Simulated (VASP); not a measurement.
Crystal: V.

```
V
1.0
    -1.51435    1.51435    1.51435
     1.51435   -1.51435    1.51435
     1.51435    1.51435   -1.51435
V
1
Cartesian
  0.0000 0.0000 0.0000
```

Base run:

* Program: VASP 6.6.1
* Functional: PBE
* Dispersion: D4
* Potentials or basis: VASP PAW PBE potentials, release 64 (V_sv)
* Cutoff: 500 eV
* k mesh: 11 × 11 × 11, shifted
* Occupations: fermi-dirac, width 0.25 eV
* Spin: collinear spin, ferromagnetic start
* Starting moments: [1.5] μB

Its results: pressure -6.9 GPa; net moment 0.00 μB per cell.

**Question.** The run is repeated on the same cell with these changes: occupations from fermi-dirac, width 0.25 eV to fermi-dirac, width 0.05 eV. What comes out?

**Answer.** Pressure -8.8 GPa; net moment 0.00 μB per cell.

Caveats: the cell stands under tension; the moments typed at the start vanished in this run; so wide a smearing shifts energies and pressures (at least some runs).

Run times: of two timed runs behind this (PBE+D4 single point), the shorter needed 25 s of wall time and the longer 28 s, on one MPI rank of Intel Xeon 8481C. Launch command: `mpirun -np 1 vasp_std > vasp.out`. The hosts were shared with other jobs.
